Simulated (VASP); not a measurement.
# Li (Im-3m) in VASP: relaxation of cell and atoms with PBEsol+D3(BJ)

Aim: the relaxation of cell and atoms of Li with PBEsol+D3(BJ).

Program: VASP 6.6.1. These are calculated values, not measurements. Logs are shortened: lines on timing, memory, paths and dates and some standing lists are left out, and cuts for length are marked.

### Step 1. The cell of the first run

The structure is cubic, space group Im-3m (No. 229). The conventional cell has a = 3.328 Å, b = 3.328 Å, c = 3.328 Å, α = 90.00°, β = 90.00°, γ = 90.00°. Within 3.8 Å of Li (site symmetry m-3m) lie 14 Li at 2.88 to 3.33 Å.

### Step 2. Relaxation of cell and atoms, PBEsol+D3(BJ), target pressure 1e-06 GPa, at which the enthalpy is minimised

INCAR reads:

```
SYSTEM = Li
PREC     = Accurate       ! precision mode
ENCUT    = 750            ! plane-wave cutoff, eV
EDIFF    = 1E-7           ! SCF threshold, eV
ISMEAR   = 0              ! smearing method
SIGMA    = 0.1            ! smearing width, eV
LREAL    = .FALSE.        ! projectors in reciprocal space
LASPH    = .TRUE.         ! aspherical terms in the spheres
NELM     = 120            ! most SCF steps
ALGO     = Normal         ! electronic algorithm
ISIF     = 3              ! what is computed and relaxed
LWAVE    = .FALSE.        ! write WAVECAR
LCHARG   = .FALSE.        ! write CHGCAR
GGA      = PS             ! functional
IVDW     = 12             ! dispersion correction
IBRION   = 2              ! ionic algorithm
NSW      = 70             ! ionic steps
EDIFFG   = -0.004         ! ionic threshold
PSTRESS  = 9.999999999999999e-06
GGA_COMPAT= .FALSE.      
NELMIN   = 4
```

KPOINTS reads:

```
Automatic mesh
0
G
  20 20 20
  0 0 0
```

POSCAR reads:

```
Li
1.0
   -1.6640578476      1.6640578476      1.6640578476
    1.6640578476     -1.6640578476      1.6640578476
    1.6640578476      1.6640578476     -1.6640578476
Li
1
Direct
    0.0000000000      0.0000000000      0.0000000000
```

Potentials or basis: VASP PAW PBE potentials, release 64 (Li_sv).

Started as:

```bash
> cat potpaw_PBE.64/Li_sv/POTCAR > POTCAR
> mpirun -np 1 vasp_std > vasp.out
```

OUTCAR:

```text
SYSTEM = Li
   PREC = Accurate
   ENCUT = 750
   EDIFF = 1E-7
   ISMEAR = 0
   LREAL = .FALSE.
   LASPH = .TRUE.
   NELM = 120
   ISIF = 3
   GGA = PS
   IVDW = 12
   IBRION = 2
   NSW = 70
   EDIFFG = -0.004
   PSTRESS = 9.999999999999999e-06
   NELMIN = 4
 IVDW          = 12

 ion  position               nearest neighbor table
   1  0.000  0.000  0.000-

  LATTYP: Found a body centered cubic cell.
 ALAT       =     3.3281156952

  Lattice vectors:

 A1 = (  -1.6640578476,   1.6640578476,   1.6640578476)
 A2 = (   1.6640578476,  -1.6640578476,   1.6640578476)
 A3 = (   1.6640578476,   1.6640578476,  -1.6640578476)

Analysis of symmetry for initial positions (statically):
=====================================================================
 Subroutine PRICEL returns:
 Original cell was already a primitive cell.

 Routine SETGRP: Setting up the symmetry group for a
 body centered cubic supercell.

 Subroutine GETGRP returns: Found 48 space group operations
 (whereof 48 operations were pure point group operations)
 out of a pool of 48 trial point group operations.

The static configuration has the point symmetry O_h .

Analysis of symmetry for dynamics (positions and initial velocities):
=====================================================================
 Subroutine PRICEL returns:
 Original cell was already a primitive cell.

 Routine SETGRP: Setting up the symmetry group for a
 body centered cubic supercell.

 Subroutine GETGRP returns: Found 48 space group operations
 (whereof 48 operations were pure point group operations)
 out of a pool of 48 trial point group operations.

The dynamic configuration has the point symmetry O_h .

 Subroutine INISYM returns: Found 48 space group operations
 (whereof 48 operations are pure point group operations),
 and found     1 'primitive' translations

----------------------------------------------------------------------------------------

                                     Primitive cell

  volume of cell :      18.4317

  direct lattice vectors                    reciprocal lattice vectors
    -1.664057848  1.664057848  1.664057848     0.000000000  0.300470324  0.300470324
     1.664057848 -1.664057848  1.664057848     0.300470324  0.000000000  0.300470324
     1.664057848  1.664057848 -1.664057848     0.300470324  0.300470324  0.000000000

  length of vectors
     2.882232739  2.882232739  2.882232739     0.424929207  0.424929207  0.424929207

  position of ions in fractional coordinates (direct lattice)
     0.000000000  0.000000000  0.000000000

  ion indices of the primitive-cell ions
[... 58 lines left out ...]
   total plane-waves  NPLWV =  21952
   dimension x,y,z NGX =    28 NGY =   28 NGZ =   28
   dimension x,y,z NGXF=    56 NGYF=   56 NGZF=   56
   ions per type =               1
   NGX,Y,Z   is equivalent  to a cutoff of  16.15, 16.15, 16.15 a.u.
   NGXF,Y,Z  is equivalent  to a cutoff of  32.30, 32.30, 32.30 a.u.
 SYSTEM =  Li
   PREC   = accura    normal or accurate (medium, high low for compatibility)
   ISTART =      0    job   : 0-new  1-cont  2-samecut
   ICHARG =      2    charge: 1-file 2-atom 10-const
   ISPIN  =      1    spin polarized calculation?
   LNONCOLLINEAR =      F non collinear calculations
   LSORBIT =      F    spin-orbit coupling
   LASPH  =      T    aspherical Exc in radial PAW
   ENCUT  =  750.0 eV  55.12 Ry    7.42 a.u.   6.44  6.44  6.44*2*pi/ulx,y,z
   NELM   =    120;   NELMIN=  4; NELMDL= -5     # of ELM steps
   EDIFF  = 0.1E-06   stopping-criterion for ELM
   LREAL  =      F    real-space projection
   EDIFFG = -.4E-02   stopping-criterion for IOM
   NSW    =     70    number of steps for IOM
   IBRION =      2    ionic relax: 0-MD 1-quasi-New 2-CG
   NFREE  =      1    steps in history (QN), initial steepest desc. (CG)
   ISIF   =      3    stress and relaxation
   ISYM   =      2    0-nonsym 1-usesym 2-fastsym
   POTIM  = 0.5000    time-step for ionic-motion
   TEBEG  =    0.0;   TEEND  =   0.0 temperature during run
   PSTRESS=    0.0 pullay stress
   NELECT =       3.0000    total number of electrons
   NUPDOWN=      -1.0000    fix difference up-down
   EMIN   =  10.00;   EMAX   =-10.00  energy-range for DOS
   EFERMI =   0.00;   METHOD = LEGACY
   ISMEAR =     0;   SIGMA  =   0.10  broadening in eV -4-tet -1-fermi 0-gaus
   EFERMI_NEDOS =   21; number of points for ismear=-14 and -15
   IALGO  =     38    algorithm
   IMIX   =      4    mixing-type and parameters
     AMIX     =   0.40;   BMIX     =  1.00
     AMIX_MAG =   1.60;   BMIX_MAG =  1.00
  volume/ion in A,a.u.               =      18.43       124.38
  Fermi-wavevector in a.u.,A,eV,Ry     =   0.893841  1.689114 10.870393  0.798951
  Thomas-Fermi vector in A             =   2.015970
   LORBIT       =      0    0 simple, 1 ext, 2 COOP (PROOUT), +10 PAW based schemes
   GGA     = PS    functional components
   LHFCALC =     F    Hartree Fock is set to
   AEXX    =    0.0000 exact exchange contribution
   IVDW    =    12    specifies the selected vdW correction
   LEPSILON=     F    determine dielectric tensor
   LRPA    =     F    only Hartree local field effects (RPA)
 conjugate gradient relaxation of ions
 non-spin polarized calculation
 Gauss-broadening in eV      SIGMA  =   0.10
  energy-cutoff  :      750.00
  volume of cell :       18.43
 maximum number of plane-waves:       895
 NGX is ok and might be reduce to    28

--------------------------------------- Ionic step        1  -------------------------------------------

 number of electron       2.9999997 magnetization

 Free energy of the ion-electron system (eV)
  ---------------------------------------------------
  ext. energy  EPLUGINS =         0.00000000
  ---------------------------------------------------
  free energy    TOTEN  =        -1.96024653 eV

  energy without entropy =       -1.95770364  energy(sigma->0) =       -1.95897509

------------------------ aborting loop because EDIFF is reached ----------------------------------------

 Edisp (eV)   -0.16449

 E8    (eV) :    -0.1054
[... 73 lines left out ...]
--------------------------------------- Ionic step        3  -------------------------------------------

 number of electron       2.9999998 magnetization

 Free energy of the ion-electron system (eV)
  ---------------------------------------------------
  ext. energy  EPLUGINS =         0.00000000
  ---------------------------------------------------
  free energy    TOTEN  =        -1.95886626 eV

  energy without entropy =       -1.95632451  energy(sigma->0) =       -1.95759538

 E-fermi :   0.9356     XC(G=0):  -7.2755

 val. band max:        0.9274204339   @ k =  -0.3000   0.3500   0.2500
 cond. band min:       0.9668916757   @ k =  -0.3500   0.3500   0.2500
 fundamental gap:      0.0394712418
 Fermi energy:         0.9356156649

 k-point     1 :       0.0000    0.0000    0.0000
  band No.  band energies     occupation
      1     -44.8058      2.00000
      2      -2.7727      2.00000
      3      16.6585      0.00000
      4      16.6585      0.00000
      5      16.6585      0.00000
[... 177 lines left out ...]
 k-point    24 :       0.2500    0.1000    0.0000
  band No.  band energies     occupation
      1     -44.7845      2.00000
      2      -0.8593      2.00000
      3       8.7000      0.00000
      4      11.9506      0.00000
      5      13.5715      0.00000

 [... further k-points ...]

------------------------ aborting loop because EDIFF is reached ----------------------------------------

 Edisp (eV)   -0.16594

 E8    (eV) :    -0.1063
[... 28 lines left out ...]
  energy  without entropy=       -2.1222629831  energy(sigma->0) =       -2.12353386

  enthalpy is  TOTEN    =        -2.1248046190 eV   P V=        0.0000001141

 reached required accuracy - stopping structural energy minimisation
```

OSZICAR:

```text
N       E                     dE             d eps       ncg     rms          rms(c)
DAV:   1     0.930438449219E+00    0.93044E+00   -0.88740E+02  2565   0.526E+02
DAV:   2    -0.177902062015E+01   -0.27095E+01   -0.26151E+01  3560   0.648E+01
DAV:   3    -0.195707543773E+01   -0.17805E+00   -0.17658E+00  3310   0.120E+01
[... 19 lines left out ...]
DAV:   2    -0.195890185271E+01    0.40995E-04   -0.25335E-04  2900   0.190E-01    0.708E-02
DAV:   3    -0.195886789931E+01    0.33953E-04   -0.10444E-04  4455   0.773E-02    0.154E-02
DAV:   4    -0.195886578344E+01    0.21159E-05   -0.65709E-06  3625   0.263E-02    0.253E-03
DAV:   5    -0.195886625761E+01   -0.47417E-06   -0.75036E-07  3150   0.907E-03    0.128E-04
DAV:   6    -0.195886625913E+01   -0.15143E-08   -0.14838E-08  1310   0.181E-03
   3 F= -.21248046E+01 E0= -.21235337E+01  d E =-.686785E-04
```

CONTCAR:

```text
Li
   1.00000000000000
    -1.6594103733922234    1.6594103733922234    1.6594103733922234
     1.6594103733922234   -1.6594103733922234    1.6594103733922234
     1.6594103733922234    1.6594103733922234   -1.6594103733922234
  Li
     1
Direct
     0.0000000000000000    0.0000000000000000    0.0000000000000000

  0.00000000E+00  0.00000000E+00  0.00000000E+00
```

It took 60 s on 1 thread of Intel Xeon Platinum 8259CL at 2.50GHz (Skylake/Cascade Lake), shared host; peak memory 0.18 GiB.

What came out:

```yaml
Free_energy: -2.1248 eV
Relaxed_volume: 18.28 Å³/atom
Relaxed_cell: a = 2.874 Å, b = 2.874 Å, c = 2.874 Å, α = 109.47°, β = 109.47°, γ = 109.47°
Space_group_after_relaxing_to_0.1_Å: Im-3m (No. 229)
Energy_change_on_relaxing_the_run_minimises_the_enthalpy: -0.1 meV/atom
Ionic_steps: 3
Pressure_after_relaxing: 0.0 GPa
Band_gap_on_the_k_mesh: zero (an odd number of electrons rules out a gap without spin polarisation)
Dispersion_energy_per_atom: -0.166 eV
```

Final structure:
```
Li
1.0
    -1.65941    1.65941    1.65941
     1.65941   -1.65941    1.65941
     1.65941    1.65941   -1.65941
Li
1
Direct
  0.00000 0.00000 0.00000
```

Caveat: the cell is relaxed towards a set pressure, so the run minimises the enthalpy, not the energy; the PAW data sets were made with another functional, which shifts forces and pressure a little.

The gap in the log of VASP goes by the Fermi energy; the results here count the filled bands.